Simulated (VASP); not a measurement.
# Si3N4 (P31c) in VASP: a series of runs, part 2 of 2

VASP 6.6.1.

**3. Relaxation of cell and atoms, r2SCAN**

This run uses another cell than the first one, of 10.49 Å³/atom.

Contents of POSCAR:

```
Si3N4
1.0
    7.7650000000      0.0000000000      0.0000000000
   -3.8825000000      6.7246872604      0.0000000000
    0.0000000000      0.0000000000      5.6275000000
Si N
12 16
Direct
    0.5106000000      0.0815000000      0.1904000000
    0.9185000000      0.4291000000      0.1904000000
    0.5709000000      0.4894000000      0.1904000000
    0.0815000000      0.5106000000      0.6904000000
    0.4291000000      0.9185000000      0.6904000000
    0.4894000000      0.5709000000      0.6904000000
    0.1658000000      0.2520000000      0.9832000000
    0.7480000000      0.9138000000      0.9832000000
    0.0862000000      0.8342000000      0.9832000000
    0.2520000000      0.1658000000      0.4832000000
    0.9138000000      0.7480000000      0.4832000000
    0.8342000000      0.0862000000      0.4832000000
    0.0000000000      0.0000000000      0.9710000000
    0.0000000000      0.0000000000      0.4710000000
    0.3333333333      0.6666666667      0.6340000000
    0.6666666667      0.3333333333      0.1340000000
    0.3488000000      0.9617000000      0.9780000000
    0.0383000000      0.3871000000      0.9780000000
    0.6129000000      0.6512000000      0.9780000000
    0.9617000000      0.3488000000      0.4780000000
    0.3871000000      0.0383000000      0.4780000000
    0.6512000000      0.6129000000      0.4780000000
    0.3092000000      0.3546000000      0.2300000000
    0.6454000000      0.9546000000      0.2300000000
    0.0454000000      0.6908000000      0.2300000000
    0.3546000000      0.3092000000      0.7300000000
    0.9546000000      0.6454000000      0.7300000000
    0.6908000000      0.0454000000      0.7300000000
```

Contents of INCAR.step1:

```
ALGO = Normal
EDIFF = 1E-4
ENCUT = 600
GGA = PE
ISMEAR = 0
LASPH = True
LCHARG = False
LREAL = Auto
LUSENCCL = False
LWAVE = True
NELM = 100
PREC = Accurate
SIGMA = 0.01
```

Contents of INCAR.step2:

```
ALGO = Normal
EDIFF = 1E-7
EDIFFG = -0.002
ENCUT = 600
IBRION = 2
ISIF = 3
ISMEAR = 0
ISTART = 1
LASPH = True
LCHARG = False
LMIXTAU = True
LREAL = Auto
LUSENCCL = False
LWAVE = False
METAGGA = R2SCAN
NELM = 100
NSW = 80
PREC = Accurate
SIGMA = 0.01
```

Contents of KPOINTS:

```
k-points
0
Gamma
  4 4 6
```

Potentials or basis: VASP PAW PBE potentials, release 64 (Si, N).

Launch:

```sh
cat potpaw_PBE.64/Si/POTCAR potpaw_PBE.64/N/POTCAR > POTCAR
cp INCAR.step1 INCAR
mpirun -np 1 vasp_std > vasp.out
cp INCAR.step2 INCAR
mpirun -np 1 vasp_std > vasp.out
```

OUTCAR:

```text
EDIFF = 1E-7
   EDIFFG = -0.002
   ENCUT = 600
   IBRION = 2
   ISIF = 3
   ISMEAR = 0
   ISTART = 1
   LASPH = True
   LREAL = Auto
   METAGGA = R2SCAN
   NELM = 100
   NSW = 80
   PREC = Accurate

 ion  position               nearest neighbor table
   1  0.511  0.081  0.190-  17 1.64  16 1.74  24 1.77  21 1.82  10 2.91   2 2.96   3 2.96   8 2.98
                            12 2.99   5 3.02   5 3.02   9 3.09
   2  0.919  0.429  0.190-  18 1.64  16 1.74  25 1.77  20 1.82  12 2.91   3 2.96   1 2.96   9 2.98
                            11 2.99   4 3.02   4 3.02   7 3.09
   3  0.571  0.489  0.190-  19 1.64  16 1.74  23 1.77  22 1.82  11 2.91   2 2.96   1 2.96   7 2.98
                            10 2.99   6 3.02   6 3.02   8 3.09
   4  0.081  0.511  0.690-  20 1.64  15 1.74  27 1.77  18 1.82   7 2.91   6 2.96   5 2.96  11 2.98
                             9 2.99   2 3.02   2 3.02  12 3.09
   5  0.429  0.919  0.690-  21 1.64  15 1.74  28 1.77  17 1.82   9 2.91   6 2.96   4 2.96  12 2.98
                             8 2.99   1 3.02   1 3.02  10 3.09
[... 585 lines left out ...]

 E-fermi :   6.2889     XC(G=0): -11.3413

 val. band max:        6.2418768322   @ k =   0.5000   0.0000   0.0000
 cond. band min:      11.5789343035   @ k =   0.0000   0.0000   0.0000
 fundamental gap:      5.3370574713
 Fermi energy:         6.2888701412

 k-point     1 :       0.0000    0.0000    0.0000
  band No.  band energies     occupation
      1     -12.7330      2.00000
      2     -11.1428      2.00000
      3     -11.1428      2.00000
      4     -10.6690      2.00000
      5     -10.6690      2.00000
      6     -10.6052      2.00000
[... 1411 lines left out ...]
     75      13.9895      0.00000
     76      14.1238      0.00000
 [bands above 76 left out]

------------------------ aborting loop because EDIFF is reached ----------------------------------------

  FORCE on cell =-STRESS in cart. coord.  units (eV):
  Direction    XX          YY          ZZ          XY          YZ          ZX
  --------------------------------------------------------------------------------------
  -------------------------------------------------------------------------------------
  Total       -0.0020549     -0.0020549      0.0009425      0.0000000     -0.0000000      0.0000000
  in kB       -0.0112583     -0.0112583      0.0051636      0.0000000     -0.0000000      0.0000000
  external PRESSURE =      -0.0057843 kB  Pullay stress =       0.0000000 kB
[... 43 lines left out ...]
  FREE ENERGIE OF THE ION-ELECTRON SYSTEM (eV)
  ---------------------------------------------------
  free  energy   TOTEN  =      -288.2508169352 eV

  energy  without entropy=     -288.2508169352  energy(sigma->0) =     -288.25081694

 reached required accuracy - stopping structural energy minimisation
```

OUTCAR.step1:

```text
EDIFF = 1E-4
   ENCUT = 600
   GGA = PE
   ISMEAR = 0
[... 1734 lines left out ...]
     -0.23411      6.17663      3.88523         1.177874      0.611990      2.175741
      1.58367      3.83912      3.88523        -0.058938     -1.326064      2.175741
[... 20 lines left out ...]
      4.90670      4.34011      4.10807         2.523308      2.848868      2.094096
      5.18780      0.30530      4.10807         1.205538     -3.609683      2.094096
 -----------------------------------------------------------------------------------
    total drift:                               -0.000001     -0.000001     -0.010794

  FREE ENERGIE OF THE ION-ELECTRON SYSTEM (eV)
  ---------------------------------------------------
  free  energy   TOTEN  =      -223.5234112471 eV

  energy  without entropy=     -223.5234112471  energy(sigma->0) =     -223.52341125
```

Run time: 64 min. Hardware: 1 × NVIDIA H100 80GB with 1 thread of AMD EPYC 7R13 (Zen 3), shared host; peak memory 1.7 GiB.

Results:

| Property | Result |
| --- | --- |
| Free energy | -288.2508 eV |
| Relaxed volume | 10.44 Å³/atom |
| Relaxed cell | a = 7.752 Å, b = 7.752 Å, c = 5.619 Å, α = 90.00°, β = 90.00°, γ = 120.00° |
| Space group after relaxing (to 0.1 Å) | P31c (No. 159) |
| Energy gained by relaxing | 216.8 meV/atom |
| Ionic steps | 36 |
| Pressure after relaxing | 0.0 GPa |
| Band gap on the k mesh | 5.34 eV (least direct gap 5.40 eV) |

The path:
```csv
step,energy change (eV),largest force (eV/Å),pressure (GPa),volume (Å³)
1,0.0000,4.6588,-3.80,293.85
2,-0.4723,5.1456,13.71,283.38
3,-4.1613,2.1784,0.43,288.33
4,-4.9215,2.4731,2.97,287.55
5,-5.1706,1.4330,1.64,287.80
6,-5.6455,1.1665,-0.41,291.20
7,-5.6983,0.7690,-0.09,290.37
8,-5.9043,0.7258,0.25,291.27
9,-5.9054,0.6528,0.21,291.21
10,-6.0109,0.5034,-0.01,292.19
11,-6.0147,0.4415,0.01,292.03
12,-6.0440,0.2724,-0.15,292.38
13,-6.0465,0.1688,-0.13,292.30
14,-6.0574,0.1421,0.12,292.13
15,-6.0575,0.1523,0.14,292.12
16,-6.0635,0.1010,0.03,292.30
17,-6.0635,0.1076,0.03,292.30
18,-6.0672,0.0720,-0.06,292.45
19,-6.0673,0.0933,-0.08,292.49
20,-6.0690,0.0469,0.04,292.41
21,-6.0690,0.0387,0.02,292.42
22,-6.0696,0.0419,0.02,292.44
23,-6.0696,0.0296,0.02,292.44
24,-6.0698,0.0187,-0.02,292.48
25,-6.0698,0.0184,-0.03,292.48
26,-6.0699,0.0149,0.01,292.45
27,-6.0699,0.0127,0.00,292.46
28,-6.0699,0.0070,0.00,292.45
29,-6.0699,0.0068,0.00,292.45
30,-6.0700,0.0044,0.00,292.45
31,-6.0700,0.0044,0.00,292.45
32,-6.0700,0.0027,0.00,292.44
33,-6.0700,0.0031,0.00,292.44
34,-6.0700,0.0022,0.00,292.44
35,-6.0700,0.0022,0.00,292.44
36,-6.0700,0.0009,0.00,292.44
```

Final structure:
```yaml
crystal:
  lattice:
    - [7.75237, 0.00000, 0.00000]
    - [-3.87618, 6.71375, 0.00000]
    - [0.00000, 0.00000, 5.61870]
  atoms:
    - { symbol: Si, position: [0.51248, 0.08200, 0.19299] }
    - { symbol: Si, position: [0.91800, 0.43048, 0.19299] }
    - { symbol: Si, position: [0.56952, 0.48752, 0.19299] }
    - { symbol: Si, position: [0.08200, 0.51248, 0.69299] }
    - { symbol: Si, position: [0.43048, 0.91800, 0.69299] }
    - { symbol: Si, position: [0.48752, 0.56952, 0.69299] }
    - { symbol: Si, position: [0.16711, 0.25343, 0.98516] }
    - { symbol: Si, position: [0.74657, 0.91368, 0.98516] }
    - { symbol: Si, position: [0.08632, 0.83289, 0.98516] }
    - { symbol: Si, position: [0.25343, 0.16711, 0.48516] }
    - { symbol: Si, position: [0.91368, 0.74657, 0.48516] }
    - { symbol: Si, position: [0.83289, 0.08632, 0.48516] }
    - { symbol: N, position: [0.00000, 0.00000, 0.98578] }
    - { symbol: N, position: [0.00000, 0.00000, 0.48578] }
    - { symbol: N, position: [0.33333, 0.66667, 0.63761] }
    - { symbol: N, position: [0.66667, 0.33333, 0.13761] }
    - { symbol: N, position: [0.34470, 0.95451, 0.96574] }
    - { symbol: N, position: [0.04549, 0.39019, 0.96574] }
    - { symbol: N, position: [0.60981, 0.65530, 0.96574] }
    - { symbol: N, position: [0.95451, 0.34470, 0.46574] }
    - { symbol: N, position: [0.39019, 0.04549, 0.46574] }
    - { symbol: N, position: [0.65530, 0.60981, 0.46574] }
    - { symbol: N, position: [0.31818, 0.31476, 0.23158] }
    - { symbol: N, position: [0.68524, 0.00343, 0.23158] }
    - { symbol: N, position: [0.99657, 0.68182, 0.23158] }
    - { symbol: N, position: [0.31476, 0.31818, 0.73158] }
    - { symbol: N, position: [0.00343, 0.68524, 0.73158] }
    - { symbol: N, position: [0.68182, 0.99657, 0.73158] }
```

Levels at points of the mesh, in eV from the valence-band top:
```tsv
k point	band 61	band 62	band 63	band 64	band 65	band 66	band 67	band 68
(0.00, 0.00, 0.00)	-0.75	-0.73	-0.37	-0.06	5.34	5.34	5.62	6.11
(0.50, 0.00, 0.00)	-0.87	-0.70	-0.57	0.00	5.64	5.92	6.03	6.36
(0.00, 0.00, 0.50)	-1.02	-1.02	-0.51	-0.51	6.70	6.70	6.70	6.70
(0.50, 0.00, 0.50)	-1.04	-1.04	-0.59	-0.59	5.98	5.98	6.28	6.28
```

Caveat: the PAW data sets were made with another functional, which shifts forces and pressure a little. r2SCAN opens gaps a little over a GGA but as a rule still falls short of measured ones.
